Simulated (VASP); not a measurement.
# ScAl14 in VASP: single point with PBE

Aim: the single point of ScAl14 with PBE.

Everything below comes from runs of VASP 6.6.1. Logs are shortened: lines on timing, memory, paths and dates and some standing lists are left out, and cuts for length are marked.

## (1) The cell of the first run

The cell holds a slab with vacuum, 15 atoms: a = 4.949 Å, b = 4.949 Å, c = 21.332 Å, α = 90.00°, β = 90.00°, γ = 120.00°.

## (2) Single point, PBE

File INCAR:

```
SYSTEM = ScAl14
PREC     = Accurate       ! precision mode
ENCUT    = 400            ! plane-wave cutoff, eV
EDIFF    = 1E-6           ! SCF threshold, eV
ISMEAR   = 1              ! smearing method
SIGMA    = 0.1            ! smearing width, eV
LREAL    = .FALSE.        ! projectors in reciprocal space
LASPH    = .TRUE.         ! aspherical terms in the spheres
NELM     = 120            ! most SCF steps
ALGO     = Normal         ! electronic algorithm
ISIF     = 2              ! what is computed and relaxed
LWAVE    = .FALSE.        ! write WAVECAR
LCHARG   = .FALSE.        ! write CHGCAR
LDIPOL   = .TRUE.       
IDIPOL   = 3            
DIPOL    = 0.5 0.5 0.500
GGA      = PE             ! functional
NBANDS   = 40             ! bands
GGA_COMPAT= .FALSE.      
NELMDL   = -8
```

File KPOINTS:

```
regular mesh
0
G
  6 6 1
  0 0 0
```

File POSCAR:

```
ScAl14
1.0
    4.2859434196      2.4744905870      0.0000000000
   -4.2859434196      2.4744905870      0.0000000000
    0.0000000000      0.0000000000     21.3318960797
Al Sc
14 1
Direct
    0.0009066157      0.0000000000      0.2740683629
    0.3324267177      0.6657600510      0.2740683629
    0.6666666667      0.3342399490      0.2740683629
    0.3307230293      1.0000000000      0.3868511092
    0.6666666667      0.6640563626      0.3868511092
    0.0026103041      0.3359436374      0.3868511092
    0.0000000000      0.6666666667      0.4999994864
    0.3333333333      0.3333333333      0.4999994864
    0.0026117575      0.0000000000      0.6131487398
    0.3307215759      0.6640549092      0.6131487398
    0.6666666667      0.3359450908      0.6131487398
    0.3324217781      1.0000000000      0.7259286358
    0.6666666667      0.6657551114      0.7259286358
    0.0009115552      0.3342448886      0.7259286358
    0.6666666667      1.0000000000      0.4999963477
```

Potentials or basis: VASP PAW PBE potentials, release 64 (Al, Sc_sv).

Launch:

```bash
$ cat potpaw_PBE.64/Al/POTCAR potpaw_PBE.64/Sc_sv/POTCAR > POTCAR
$ mpirun -np 1 vasp_std > vasp.out
```

OUTCAR:

```text
SYSTEM = ScAl14
   PREC = Accurate
   ENCUT = 400
   EDIFF = 1E-6
   ISMEAR = 1
   LREAL = .FALSE.
   LASPH = .TRUE.
   NELM = 120
   ISIF = 2
   GGA = PE
   NELMDL = -8

 ion  position               nearest neighbor table
   1  0.001  0.000  0.274-   3 2.85   3 2.85   2 2.85   2 2.85   2 2.87   3 2.87   4 2.91   5 2.92
                             6 2.92
   2  0.332  0.666  0.274-   1 2.85   3 2.85   1 2.85   3 2.85   1 2.87   3 2.87   6 2.91   5 2.92
                             4 2.92
   3  0.667  0.334  0.274-   1 2.85   1 2.85   2 2.85   2 2.85   2 2.87   1 2.87   5 2.91   4 2.92
                             6 2.92
   4  0.331  0.000  0.387-   5 2.85   5 2.85   6 2.85   6 2.85   6 2.88   5 2.88   1 2.91   7 2.92
                             8 2.92   3 2.92   2 2.92  15 2.93
   5  0.667  0.664  0.387-   4 2.85   4 2.85   6 2.85   6 2.85   6 2.88   4 2.88   3 2.91   7 2.92
                             8 2.92   1 2.92   2 2.92  15 2.93
   6  0.003  0.336  0.387-   5 2.85   4 2.85   4 2.85   5 2.85   5 2.88   4 2.88   2 2.91   8 2.92
                             7 2.92   1 2.92   3 2.92  15 2.93
   7  0.000  0.667  0.500-   8 2.86   8 2.86   8 2.86  15 2.86  15 2.86  15 2.86   5 2.92   4 2.92
                             6 2.92   9 2.92  11 2.92  10 2.92
   8  0.333  0.333  0.500-   7 2.86   7 2.86   7 2.86  15 2.86  15 2.86  15 2.86   6 2.92   4 2.92
                             5 2.92   9 2.92  10 2.92  11 2.92
   9  0.003  0.000  0.613-  11 2.85  11 2.85  10 2.85  10 2.85  10 2.88  11 2.88  12 2.91   8 2.92
                             7 2.92  13 2.92  14 2.92  15 2.93
  10  0.331  0.664  0.613-   9 2.85  11 2.85  11 2.85   9 2.85   9 2.88  11 2.88  14 2.91   8 2.92
                             7 2.92  13 2.92  12 2.92  15 2.93
  11  0.667  0.336  0.613-   9 2.85   9 2.85  10 2.85  10 2.85  10 2.88   9 2.88  13 2.91   7 2.92
                             8 2.92  14 2.92  12 2.92  15 2.93
  12  0.332  0.000  0.726-  14 2.85  13 2.85  13 2.85  14 2.85  14 2.87  13 2.87   9 2.91  11 2.92
                            10 2.92
  13  0.667  0.666  0.726-  14 2.85  12 2.85  12 2.85  14 2.85  14 2.87  12 2.87  11 2.91   9 2.92
                            10 2.92
  14  0.001  0.334  0.726-  13 2.85  12 2.85  13 2.85  12 2.85  12 2.87  13 2.87  10 2.91  11 2.92
                             9 2.92
  15  0.667  0.000  0.500-   8 2.86   7 2.86   7 2.86   8 2.86   7 2.86   8 2.86   6 2.93   5 2.93
                             4 2.93  10 2.93   9 2.93  11 2.93

  LATTYP: Found a hexagonal cell.
 ALAT       =     4.9489811741
 C/A-ratio  =     4.3103611288

  Lattice vectors:

 A1 = (   4.2859434196,   2.4744905870,   0.0000000000)
 A2 = (  -4.2859434196,   2.4744905870,   0.0000000000)
 A3 = (   0.0000000000,   0.0000000000,  21.3318960797)

Analysis of symmetry for initial positions (statically):
=====================================================================
 Subroutine PRICEL returns:
 Original cell was already a primitive cell.

 Routine SETGRP: Setting up the symmetry group for a
 hexagonal supercell.

 Subroutine GETGRP returns: Found 12 space group operations
 (whereof  2 operations were pure point group operations)
 out of a pool of 24 trial point group operations.

The static configuration has the point symmetry C_1h.
 The point group associated with its full space group is D_3d.

Analysis of symmetry for dynamics (positions and initial velocities):
=====================================================================
 Subroutine PRICEL returns:
 Original cell was already a primitive cell.

 Routine SETGRP: Setting up the symmetry group for a
 hexagonal supercell.

 Subroutine GETGRP returns: Found 12 space group operations
 (whereof  2 operations were pure point group operations)
 out of a pool of 24 trial point group operations.

The dynamic configuration has the point symmetry C_1h.
 The point group associated with its full space group is D_3d.

 Subroutine INISYM returns: Found 12 space group operations
 (whereof  2 operations are pure point group operations),
 and found     1 'primitive' translations

----------------------------------------------------------------------------------------

                                     Primitive cell

  volume of cell :     452.4720

  direct lattice vectors                    reciprocal lattice vectors
     4.285943420  2.474490587  0.000000000     0.116660429  0.202061791  0.000000000
    -4.285943420  2.474490587  0.000000000    -0.116660429  0.202061791  0.000000000
     0.000000000  0.000000000 21.331896080     0.000000000  0.000000000  0.046878158

  length of vectors
[... 68 lines left out ...]
  0.500000 -0.000000  0.000000      3.000000
  0.166667  0.166667  0.000000      6.000000
  0.333333  0.166667  0.000000     12.000000
  0.333333  0.333333  0.000000      2.000000
   k-points           NKPTS =      7   k-points in BZ     NKDIM =      7   number of bands    NBANDS=     40
   number of dos      NEDOS =    301   number of ions     NIONS =     15
   total plane-waves  NPLWV = 143360
   dimension x,y,z NGX =    32 NGY =   32 NGZ =  140
   dimension x,y,z NGXF=    64 NGYF=   64 NGZF=  280
   ions per type =              14   1
   NGX,Y,Z   is equivalent  to a cutoff of  10.75, 10.75, 10.91 a.u.
   NGXF,Y,Z  is equivalent  to a cutoff of  21.50, 21.50, 21.82 a.u.
 SYSTEM =  ScAl14
   PREC   = accura    normal or accurate (medium, high low for compatibility)
   ISTART =      0    job   : 0-new  1-cont  2-samecut
   ICHARG =      2    charge: 1-file 2-atom 10-const
   ISPIN  =      1    spin polarized calculation?
   LNONCOLLINEAR =      F non collinear calculations
   LSORBIT =      F    spin-orbit coupling
   LASPH  =      T    aspherical Exc in radial PAW
   ENCUT  =  400.0 eV  29.40 Ry    5.42 a.u.   8.07  8.07 34.79*2*pi/ulx,y,z
   NELM   =    120;   NELMIN=  2; NELMDL= -8     # of ELM steps
   EDIFF  = 0.1E-05   stopping-criterion for ELM
   LREAL  =      F    real-space projection
   EDIFFG = 0.1E-04   stopping-criterion for IOM
   NSW    =      0    number of steps for IOM
   IBRION =     -1    ionic relax: 0-MD 1-quasi-New 2-CG
   NFREE  =      0    steps in history (QN), initial steepest desc. (CG)
   ISIF   =      2    stress and relaxation
   ISYM   =      2    0-nonsym 1-usesym 2-fastsym
   POTIM  = 0.5000    time-step for ionic-motion
   TEBEG  =    0.0;   TEEND  =   0.0 temperature during run
   PSTRESS=    0.0 pullay stress
   NELECT =      53.0000    total number of electrons
   NUPDOWN=      -1.0000    fix difference up-down
   EMIN   =  10.00;   EMAX   =-10.00  energy-range for DOS
   EFERMI =   0.00;   METHOD = LEGACY
   ISMEAR =     1;   SIGMA  =   0.10  broadening in eV -4-tet -1-fermi 0-gaus
   EFERMI_NEDOS =   21; number of points for ismear=-14 and -15
   IALGO  =     38    algorithm
   IMIX   =      4    mixing-type and parameters
     AMIX     =   0.40;   BMIX     =  1.00
     AMIX_MAG =   1.60;   BMIX_MAG =  1.00
  volume/ion in A,a.u.               =      30.16       203.56
  Fermi-wavevector in a.u.,A,eV,Ry     =   0.801007  1.513683  8.729661  0.641612
  Thomas-Fermi vector in A             =   1.908411
   LORBIT       =      0    0 simple, 1 ext, 2 COOP (PROOUT), +10 PAW based schemes
   GGA     = PE    functional components
   LHFCALC =     F    Hartree Fock is set to
   AEXX    =    0.0000 exact exchange contribution
   IVDW    =     0    specifies the selected vdW correction
   LEPSILON=     F    determine dielectric tensor
   LRPA    =     F    only Hartree local field effects (RPA)
 non-spin polarized calculation
 Methfessel and Paxton  Order N= 1 SIGMA  =   0.10
  energy-cutoff  :      400.00
  volume of cell :      452.47
 maximum number of plane-waves:      8248
   NGX = 17   NGY = 17   NGZ = 69

 dipolmoment           0.000000      0.000000      0.000000 electrons x Angstroem

 number of electron      53.0000005 magnetization

 dipolmoment           0.000000      0.000000     -0.002604 electrons x Angstroem

 Free energy of the ion-electron system (eV)
  ---------------------------------------------------
  ext. energy  EPLUGINS =         0.00000000
  ---------------------------------------------------
  free energy    TOTEN  =       -57.13374065 eV

  energy without entropy =      -57.13192138  energy(sigma->0) =      -57.13313423

 E-fermi :   2.5600     XC(G=0):  -6.5723

 val. band max:        2.5487376226   @ k =   0.1667  -0.0000   0.0000
 cond. band min:       2.5669452284   @ k =   0.3333  -0.0000   0.0000
 fundamental gap:      0.0182076058
 Fermi energy:         2.5600446443

 k-point     1 :       0.0000    0.0000    0.0000
  band No.  band energies     occupation
      1     -46.2921      2.00000
      2     -25.0355      2.00000
      3     -25.0355      2.00000
      4     -24.9621      2.00000
      5      -7.8107      2.00000
      6      -7.4635      2.00000
[... 276 lines left out ...]
     37       5.4308      0.00000
     38       5.8653      0.00000
 [bands above 38 left out]

------------------------ aborting loop because EDIFF is reached ----------------------------------------

 vacuum level on the upper side and lower side of the slab       (xc-potential included)        -0.352        -0.328

  FORCE on cell =-STRESS in cart. coord.  units (eV):
  Direction    XX          YY          ZZ          XY          YZ          ZX
  --------------------------------------------------------------------------------------
  -------------------------------------------------------------------------------------
  Total       -2.5334077     -2.5334077     -0.2600958      0.0000000      0.0000000     -0.0000000
  in kB       -8.9706513     -8.9706513     -0.9209844      0.0000000      0.0000000     -0.0000000
  external PRESSURE =      -6.2874290 kB  Pullay stress =       0.0000000 kB

 VOLUME and BASIS-vectors are now :
 -----------------------------------------------------------------------------
  energy-cutoff  :      400.00
  volume of cell :      452.47
      direct lattice vectors                 reciprocal lattice vectors
     4.285943420  2.474490587  0.000000000     0.116660429  0.202061791  0.000000000
    -4.285943420  2.474490587  0.000000000    -0.116660429  0.202061791  0.000000000
     0.000000000  0.000000000 21.331896080     0.000000000  0.000000000  0.046878158

 POSITION                                       TOTAL-FORCE (eV/Angst)
 -----------------------------------------------------------------------------------
      0.00389      0.00224      5.84640        -0.050622     -0.029226     -0.004243
     -1.42865      2.47000      5.84640        -0.000000      0.058453     -0.004243
      1.42476      2.47673      5.84640         0.050622     -0.029226     -0.004243
      1.41746      0.81837      8.25227         0.041070      0.023712      0.021403
      0.01119      3.29286      8.25227        -0.041070      0.023712      0.021403
     -1.42865      0.83775      8.25227        -0.000000     -0.047424      0.021403
     -2.85730      1.64966     10.66594        -0.000000     -0.000000      0.000000
      0.00000      1.64966     10.66594        -0.000000     -0.000000     -0.000000
      0.01119      0.00646     13.07963        -0.041070     -0.023712     -0.021403
     -1.42865      2.46157     13.07963        -0.000000      0.047424     -0.021403
      1.41745      2.48095     13.07963         0.041070     -0.023712     -0.021403
      1.42474      0.82257     15.48543         0.050622      0.029226      0.004243
      0.00391      3.29707     15.48543        -0.050622      0.029226      0.004243
     -1.42865      0.82934     15.48543        -0.000000     -0.058453      0.004243
      2.85730      1.64966     10.66587        -0.000000     -0.000000     -0.000000
 -----------------------------------------------------------------------------------
    total drift:                               -0.000036     -0.000021     -0.076334

  FREE ENERGIE OF THE ION-ELECTRON SYSTEM (eV)
  ---------------------------------------------------
  free  energy   TOTEN  =       -57.1337406533 eV

  energy  without entropy=      -57.1319213752  energy(sigma->0) =      -57.13313423

 vacuum level on the upper side and lower side of the slab         6.268         6.293
```

Run time: 2.6 min. Hardware: 1 thread of Intel Xeon 8481C, shared host; peak memory 0.39 GiB.

Results:

| Item | Value |
| --- | --- |
| Free energy | -57.1337 eV |
| Largest force | 0.059 eV/Å |
| Band gap on the k mesh | zero (an odd number of electrons rules out a gap without spin polarisation) |

Forces on the atoms (eV/Å):
```
Al  -0.051 -0.029 -0.004
Al   0.000  0.058 -0.004
Al   0.051 -0.029 -0.004
Al   0.041  0.024  0.021
Al  -0.041  0.024  0.021
Al   0.000 -0.047  0.021
Al   0.000  0.000  0.000
Al   0.000  0.000  0.000
Al  -0.041 -0.024 -0.021
Al   0.000  0.047 -0.021
Al   0.041 -0.024 -0.021
Al   0.051  0.029  0.004
Al  -0.051  0.029  0.004
Al   0.000 -0.058  0.004
Sc   0.000  0.000  0.000
```
